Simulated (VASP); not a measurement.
# SiO2 (P1) in VASP: notebook

Runs on SiO2. Level: LDA. Tasks: single point.

Program: VASP 6.6.1. These are calculated values, not measurements. Logs are shortened: lines on timing, memory, paths and dates and some standing lists are left out, and cuts for length are marked.

## 1. The cell of the first run

The typed cell holds 6 atoms: a = 5.074 Å, b = 4.994 Å, c = 5.042 Å, α = 122.96°, β = 123.41°, γ = 83.94°.

## 2. Single point, LDA

INCAR reads:

```
PREC = Accurate ; ENCUT = 520
EDIFF = 1E-6 ; ISMEAR = 0
SIGMA = 0.02 ; LREAL = F
LASPH = T ; NELM = 100
ALGO = Normal ; ISIF = 2
LWAVE = F ; LCHARG = T
LELF = T ; LVHAR = T
NBANDS = 25
```

KPOINTS reads:

```
regular mesh
0
Gamma
  4 4 4
```

POSCAR reads:

```
SiO2
1.0
   -2.3885848797      2.4146137571      3.7697606263
    2.3704856368     -2.3478870885      3.7159729780
    2.4211115729      2.3804137817     -3.7274496093
Si O
2 4
Direct
   -0.0307515946     -0.0022305666     -0.0007496808
    0.7266070421      0.2897720004      0.5390523173
    0.9500067252      0.6383290985      0.8484468233
    0.3664321211      0.2330867362      0.3625046623
    0.7375185214      0.1218099156      0.1393711296
    0.8822663358      0.0196771364      0.6449320950
```

Potentials or basis: VASP PAW LDA potentials, release 64 (Si, O).

On the command line:

```sh
$ cat potpaw_LDA.64/Si/POTCAR potpaw_LDA.64/O/POTCAR > POTCAR
$ mpirun -np 1 vasp_std > vasp.out
```

OUTCAR:

```text
PREC = Accurate
   ENCUT = 520
   EDIFF = 1E-6
   ISMEAR = 0
   LREAL = F
   LASPH = T
   NELM = 100
   ISIF = 2

 ion  position               nearest neighbor table
   1  0.969  0.998  0.999-   3 1.51   5 1.60   6 1.65   4 1.70   2 2.87   2 3.03   2 3.11
   2  0.727  0.290  0.539-   4 1.50   3 1.50   6 1.68   5 1.74   1 2.87   1 3.03   1 3.11
   3  0.950  0.638  0.848-   2 1.50   1 1.51
   4  0.366  0.233  0.363-   2 1.50   1 1.70
   5  0.738  0.122  0.139-   1 1.60   2 1.74
   6  0.882  0.020  0.645-   1 1.65   2 1.68

  LATTYP: Found a triclinic cell.
 ALAT       =     5.0741297286
 B/A-ratio  =     1.3269236942
 C/A-ratio  =     0.9936731632
 COS(alpha) =     0.0113706310
 COS(beta)  =     0.5506136748
 COS(gamma) =     0.6752660959

  Lattice vectors:

 A1 = (  -2.3885848797,   2.4146137571,   3.7697606263)
 A2 = (  -4.7590705165,   4.7625008456,   0.0537876483)
 A3 = (  -2.4211115729,  -2.3804137817,   3.7274496093)

Analysis of symmetry for initial positions (statically):
=====================================================================
 Subroutine PRICEL returns:
 Original cell was already a primitive cell.

 Routine SETGRP: Setting up the symmetry group for a
 triclinic supercell.

 Subroutine GETGRP returns: Found  1 space group operations
 (whereof  1 operations were pure point group operations)
 out of a pool of  2 trial point group operations.

The static configuration has the point symmetry C_1 .

Analysis of symmetry for dynamics (positions and initial velocities):
=====================================================================
 Subroutine PRICEL returns:
 Original cell was already a primitive cell.

 Routine SETGRP: Setting up the symmetry group for a
 triclinic supercell.

 Subroutine GETGRP returns: Found  1 space group operations
 (whereof  1 operations were pure point group operations)
 out of a pool of  2 trial point group operations.

The dynamic configuration has the point symmetry C_1 .

 Subroutine INISYM returns: Found  1 space group operations
 (whereof  1 operations are pure point group operations),
 and found     1 'primitive' translations

----------------------------------------------------------------------------------------

                                     Primitive cell

  volume of cell :      85.9843

  direct lattice vectors                    reciprocal lattice vectors
    -2.388584880  2.414613757  3.769760626    -0.001092322  0.207394354  0.131736119
     2.370485637 -2.347887088  3.715972978     0.209037566 -0.002601421  0.134116048
     2.421111573  2.380413782 -3.727449609     0.207289229  0.207155117 -0.001345358

  length of vectors
     5.074129729  4.994019534  5.042026538     0.245699036  0.248375896  0.293059511

  position of ions in fractional coordinates (direct lattice)
     0.969248405  0.997769433  0.999250319
     0.726607042  0.289772000  0.539052317
     0.950006725  0.638329099  0.848446823
     0.366432121  0.233086736  0.362504662
     0.737518521  0.121809916  0.139371130
     0.882266336  0.019677136  0.644932095

  ion indices of the primitive-cell ions
   primitive index   ion index
                 1           1
                 2           2
                 3           3
                 4           4
                 5           5
                 6           6

----------------------------------------------------------------------------------------

 KPOINTS: regular mesh

Automatic generation of k-mesh.
 Grid dimensions read from file:
 generate k-points for:    4    4    4

 Generating k-lattice:

  Cartesian coordinates                     Fractional coordinates (reciprocal lattice)
    -0.000273080  0.051848589  0.032934030     0.250000000  0.000000000  0.000000000
     0.052259391 -0.000650355  0.033529012     0.000000000  0.250000000 -0.000000000
     0.051822307  0.051788779 -0.000336340     0.000000000  0.000000000  0.250000000

  Length of vectors
     0.061424759  0.062093974  0.073264878

  Shift w.r.t. Gamma in fractional coordinates (k-lattice)
     0.000000000  0.000000000  0.000000000

 Subroutine IBZKPT returns following result:
 ===========================================

 Found     36 irreducible k-points:

 Following reciprocal coordinates:
            Coordinates               Weight
  0.000000  0.000000  0.000000      1.000000
  0.250000  0.000000  0.000000      2.000000
  0.500000  0.000000  0.000000      1.000000
  0.000000  0.250000 -0.000000      2.000000
  0.250000  0.250000 -0.000000      2.000000
  0.500000  0.250000 -0.000000      2.000000
[... 16 lines left out ...]
  0.000000 -0.250000  0.250000      2.000000
  0.250000 -0.250000  0.250000      2.000000
 [... further k-points ...]
   k-points           NKPTS =     36   k-points in BZ     NKDIM =     36   number of bands    NBANDS=     25
   number of dos      NEDOS =    301   number of ions     NIONS =      6
   total plane-waves  NPLWV =  64000
   dimension x,y,z NGX =    40 NGY =   40 NGZ =   40
   dimension x,y,z NGXF=    80 NGYF=   80 NGZF=   80
   ions per type =               2   4
   NGX,Y,Z   is equivalent  to a cutoff of  13.11, 13.32, 13.19 a.u.
   NGXF,Y,Z  is equivalent  to a cutoff of  26.21, 26.63, 26.38 a.u.
 SYSTEM =  unknown system
   PREC   = accura    normal or accurate (medium, high low for compatibility)
   ISTART =      0    job   : 0-new  1-cont  2-samecut
   ICHARG =      2    charge: 1-file 2-atom 10-const
   ISPIN  =      1    spin polarized calculation?
   LNONCOLLINEAR =      F non collinear calculations
   LSORBIT =      F    spin-orbit coupling
   LASPH  =      T    aspherical Exc in radial PAW
   ENCUT  =  520.0 eV  38.22 Ry    6.18 a.u.   9.43  9.29  9.37*2*pi/ulx,y,z
   NELM   =    100;   NELMIN=  2; NELMDL= -5     # of ELM steps
   EDIFF  = 0.1E-05   stopping-criterion for ELM
   LREAL  =      F    real-space projection
   EDIFFG = 0.1E-04   stopping-criterion for IOM
   NSW    =      0    number of steps for IOM
   IBRION =     -1    ionic relax: 0-MD 1-quasi-New 2-CG
   NFREE  =      0    steps in history (QN), initial steepest desc. (CG)
   ISIF   =      2    stress and relaxation
   ISYM   =      2    0-nonsym 1-usesym 2-fastsym
   POTIM  = 0.5000    time-step for ionic-motion
   TEBEG  =    0.0;   TEEND  =   0.0 temperature during run
   PSTRESS=    0.0 pullay stress
   NELECT =      32.0000    total number of electrons
   NUPDOWN=      -1.0000    fix difference up-down
   EMIN   =  10.00;   EMAX   =-10.00  energy-range for DOS
   EFERMI =   0.00;   METHOD = LEGACY
   ISMEAR =     0;   SIGMA  =   0.02  broadening in eV -4-tet -1-fermi 0-gaus
   EFERMI_NEDOS =   21; number of points for ismear=-14 and -15
   IALGO  =     38    algorithm
   IMIX   =      4    mixing-type and parameters
     AMIX     =   0.40;   BMIX     =  1.00
     AMIX_MAG =   1.60;   BMIX_MAG =  1.00
  volume/ion in A,a.u.               =      14.33        96.71
  Fermi-wavevector in a.u.,A,eV,Ry     =   1.177566  2.225277 18.866669  1.386661
  Thomas-Fermi vector in A             =   2.313910
   LORBIT       =      0    0 simple, 1 ext, 2 COOP (PROOUT), +10 PAW based schemes
   GGA     = CA    functional components
   LHFCALC =     F    Hartree Fock is set to
   AEXX    =    0.0000 exact exchange contribution
   IVDW    =     0    specifies the selected vdW correction
   LEPSILON=     F    determine dielectric tensor
   LRPA    =     F    only Hartree local field effects (RPA)
 non-spin polarized calculation
 Gauss-broadening in eV      SIGMA  =   0.02
  energy-cutoff  :      520.00
  volume of cell :       85.98
 maximum number of plane-waves:      2334
 NGX is ok and might be reduce to    40
   NGX = 19   NGY = 19   NGZ = 19

 number of electron      32.0000002 magnetization

 Free energy of the ion-electron system (eV)
  ---------------------------------------------------
  ext. energy  EPLUGINS =         0.00000000
  ---------------------------------------------------
  free energy    TOTEN  =       -50.66255407 eV

  energy without entropy =      -50.66255407  energy(sigma->0) =      -50.66255407

 E-fermi :  -0.0377     XC(G=0):  -8.9703

 val. band max:       -0.2172577414   @ k =   0.0000   0.0000   0.0000
 cond. band min:       5.2084172546   @ k =   0.0000   0.0000   0.0000
 fundamental gap:      5.4256749959
 Fermi energy:        -0.0376610932

 k-point     1 :       0.0000    0.0000    0.0000
  band No.  band energies     occupation
      1     -19.9040      2.00000
      2     -17.9063      2.00000
      3     -16.9119      2.00000
      4     -16.4600      2.00000
      5      -9.7427      2.00000
      6      -6.2960      2.00000
[... 17 lines left out ...]
     24      12.5971      0.00000
     25      13.1621      0.00000

 k-point     2 :       0.2500    0.0000    0.0000
  band No.  band energies     occupation
      1     -19.7848      2.00000
      2     -17.9656      2.00000
      3     -17.0963      2.00000
      4     -16.4766      2.00000
      5      -9.3227      2.00000
      6      -6.3926      2.00000
[... 17 lines left out ...]
     24      12.7084      0.00000
     25      12.9398      0.00000

 k-point     3 :       0.5000    0.0000    0.0000
  band No.  band energies     occupation
      1     -19.6428      2.00000
      2     -18.0582      2.00000
      3     -17.2632      2.00000
      4     -16.4926      2.00000
      5      -8.8183      2.00000
      6      -6.5916      2.00000
[... 17 lines left out ...]
     24      12.7121      0.00000
     25      13.2501      0.00000

 k-point     4 :       0.0000    0.2500   -0.0000
  band No.  band energies     occupation
      1     -19.7048      2.00000
      2     -18.2007      2.00000
      3     -16.9522      2.00000
      4     -16.4796      2.00000
      5      -9.1678      2.00000
      6      -6.6668      2.00000
[... 17 lines left out ...]
     24      12.4076      0.00000
     25      12.8498      0.00000

 k-point     5 :       0.2500    0.2500   -0.0000
  band No.  band energies     occupation
      1     -19.5390      2.00000
      2     -18.3309      2.00000
      3     -17.1058      2.00000
      4     -16.4958      2.00000
      5      -8.5199      2.00000
      6      -7.1124      2.00000
[... 17 lines left out ...]
     24      12.7716      0.00000
     25      13.1339      0.00000

 k-point     6 :       0.5000    0.2500   -0.0000
  band No.  band energies     occupation
      1     -19.5932      2.00000
      2     -17.9871      2.00000
      3     -17.4224      2.00000
      4     -16.5134      2.00000
      5      -8.6213      2.00000
      6      -6.8059      2.00000
[... 17 lines left out ...]
     24      12.1019      0.00000
     25      13.0629      0.00000
[... 393 lines left out ...]
 k-point    21 :       0.5000    0.5000    0.2500
  band No.  band energies     occupation
      1     -19.5174      2.00000
      2     -18.1806      2.00000
      3     -17.2541      2.00000
      4     -16.6165      2.00000
      5      -8.2959      2.00000
      6      -7.0228      2.00000
[... 17 lines left out ...]
     24      12.6843      0.00000
     25      12.9418      0.00000

 k-point    22 :      -0.2500    0.5000    0.2500
  band No.  band energies     occupation
      1     -19.4446      2.00000
      2     -18.4819      2.00000
      3     -16.9660      2.00000
      4     -16.6310      2.00000
      5      -8.0646      2.00000
      6      -7.4684      2.00000
[... 17 lines left out ...]
     24      12.7698      0.00000
     25      13.0488      0.00000

 k-point    23 :       0.0000   -0.2500    0.2500
  band No.  band energies     occupation
      1     -19.8047      2.00000
      2     -17.8797      2.00000
      3     -17.0563      2.00000
      4     -16.5971      2.00000
      5      -9.3903      2.00000
      6      -6.2144      2.00000
[... 17 lines left out ...]
     24      12.5018      0.00000
     25      13.0881      0.00000

 k-point    24 :       0.2500   -0.2500    0.2500
  band No.  band energies     occupation
      1     -19.6703      2.00000
      2     -17.9406      2.00000
      3     -17.2766      2.00000
      4     -16.5847      2.00000
      5      -8.8914      2.00000
      6      -6.4728      2.00000
[... 17 lines left out ...]
     24      12.2155      0.00000
     25      13.4404      0.00000

 [... further k-points ...]

------------------------ aborting loop because EDIFF is reached ----------------------------------------

  FORCE on cell =-STRESS in cart. coord.  units (eV):
  Direction    XX          YY          ZZ          XY          YZ          ZX
  --------------------------------------------------------------------------------------
  -------------------------------------------------------------------------------------
  Total        4.3705480      1.5242093      3.0969336     -2.3024988      2.6830223      6.6283081
  in kB       81.4380750     28.4011691     57.7063362    -42.9033321     49.9937705    123.5077722
  external PRESSURE =      55.8485267 kB  Pullay stress =       0.0000000 kB

 VOLUME and BASIS-vectors are now :
 -----------------------------------------------------------------------------
  energy-cutoff  :      520.00
  volume of cell :       85.98
      direct lattice vectors                 reciprocal lattice vectors
    -2.388584880  2.414613757  3.769760626    -0.001092322  0.207394354  0.131736119
     2.370485637 -2.347887088  3.715972978     0.209037566 -0.002601421  0.134116048
     2.421111573  2.380413782 -3.727449609     0.207289229  0.207155117 -0.001345358

 POSITION                                       TOTAL-FORCE (eV/Angst)
 -----------------------------------------------------------------------------------
      2.46936      2.37634      3.63686         3.906035     -0.737921      4.331069
      0.25644      2.35729      1.80663        -7.930082      1.952076     -0.145872
      1.29816      2.81483      2.79077        -0.360536      2.684567     -0.066726
      0.55494      1.20044      0.89629         1.042066     -4.017181     -3.642207
     -1.13544      1.82659      2.71341         1.526155      0.519434     -0.174737
     -0.49927      3.61934      0.99510         1.816362     -0.400975     -0.301528
 -----------------------------------------------------------------------------------
    total drift:                                0.000918      0.000560     -0.000196

  FREE ENERGIE OF THE ION-ELECTRON SYSTEM (eV)
  ---------------------------------------------------
  free  energy   TOTEN  =       -50.6625540704 eV

  energy  without entropy=      -50.6625540704  energy(sigma->0) =      -50.66255407
```

It took 78 s on 1 thread of Intel Xeon Platinum 8488C (Sapphire Rapids), shared host; peak memory 0.2 GiB.

What came out:

| Property | Result |
| --- | --- |
| Free energy | -50.6626 eV |
| Pressure | 5.6 GPa |
| Largest force | 8.168 eV/Å |
| Band gap on the k mesh | 5.43 eV, direct |

Forces on the atoms (eV/Å):
```
Si   3.906 -0.738  4.331
Si  -7.930  1.952 -0.146
O   -0.361  2.685 -0.067
O    1.042 -4.017 -3.642
O    1.526  0.519 -0.175
O    1.816 -0.401 -0.302
```

Stress tensor (GPa, compression positive):
```
 8.14 -4.29 12.35
-4.29  2.84  5.00
12.35  5.00  5.77
```

Caveat: the k points lie up to 0.46 Å⁻¹ apart; forces of over 1 eV/Å act on the atoms, so gaps and moduli don't describe the material at rest.

## 3. Single point, LDA

INCAR reads:

```
  PREC = Accurate
  ENCUT = 520
  EDIFF = 1E-6
  ISMEAR = 0
  SIGMA = 0.02
  LREAL = False
  LASPH = True
  NELM = 60
  ALGO = Normal
  ISIF = 2
  LWAVE = False
  LCHARG = False
  NBANDS = 25
```

KPOINTS reads:

```
Automatic mesh
0
Gamma
  4 4 6
```

POSCAR is that of step 2.

Potentials or basis: VASP PAW LDA potentials, release 64 (Si, O).

On the command line:

```sh
$ cat potpaw_LDA.64/Si/POTCAR potpaw_LDA.64/O/POTCAR > POTCAR
$ mpirun -np 1 vasp_std > vasp.out
```

It took 2.1 min on 1 thread of Intel Xeon Platinum 8488C (Sapphire Rapids), shared host; peak memory 0.23 GiB.

It converged, with:

```
Free energy            : -50.6626 eV
Pressure               : 5.6 GPa
Largest force          : 8.168 eV/Å
Band gap on the k mesh : 5.43 eV, direct
```

Forces on the atoms (eV/Å):
```
Si   3.906 -0.738  4.331
Si  -7.930  1.952 -0.146
O   -0.360  2.685 -0.067
O    1.042 -4.017 -3.642
O    1.526  0.519 -0.175
O    1.816 -0.401 -0.301
```

Stress tensor (GPa, compression positive):
```
 8.14 -4.29 12.35
-4.29  2.84  5.00
12.35  5.00  5.77
```

Levels at points of the mesh, in eV from the valence-band top:
| k point | band 12 | band 13 | band 14 | band 15 | band 16 | band 17 | band 18 | band 19 | band 20 | band 21 |
| --- | --- | --- | --- | --- | --- | --- | --- | --- | --- | --- |
| (0.00, 0.00, 0.00) | -1.69 | -1.55 | -0.77 | -0.06 | 0.00 | 5.43 | 8.13 | 10.20 | 10.48 | 10.65 |
| (0.50, 0.00, 0.00) | -1.85 | -1.56 | -0.90 | -0.30 | -0.10 | 7.57 | 8.74 | 9.18 | 9.80 | 10.73 |
| (0.00, 0.50, 0.00) | -2.09 | -1.81 | -0.61 | -0.21 | -0.11 | 7.76 | 8.46 | 9.51 | 10.23 | 10.38 |
| (0.50, 0.50, 0.00) | -1.99 | -1.29 | -1.07 | -0.44 | -0.03 | 8.46 | 8.77 | 9.35 | 9.84 | 10.28 |
| (0.00, 0.00, 0.50) | -2.38 | -1.01 | -0.73 | -0.55 | -0.25 | 8.41 | 8.77 | 9.52 | 10.16 | 10.68 |
| (0.50, 0.00, 0.50) | -1.57 | -1.16 | -1.04 | -0.78 | -0.14 | 7.56 | 8.67 | 8.84 | 9.57 | 10.99 |
| (0.00, 0.50, 0.50) | -1.80 | -1.26 | -0.93 | -0.43 | -0.28 | 7.84 | 8.00 | 9.45 | 9.85 | 10.57 |
| (0.50, 0.50, 0.50) | -2.16 | -1.54 | -1.21 | -0.34 | -0.16 | 7.91 | 8.45 | 9.71 | 9.94 | 11.34 |

Caveat: forces of over 1 eV/Å act on the atoms, so gaps and moduli don't describe the material at rest.
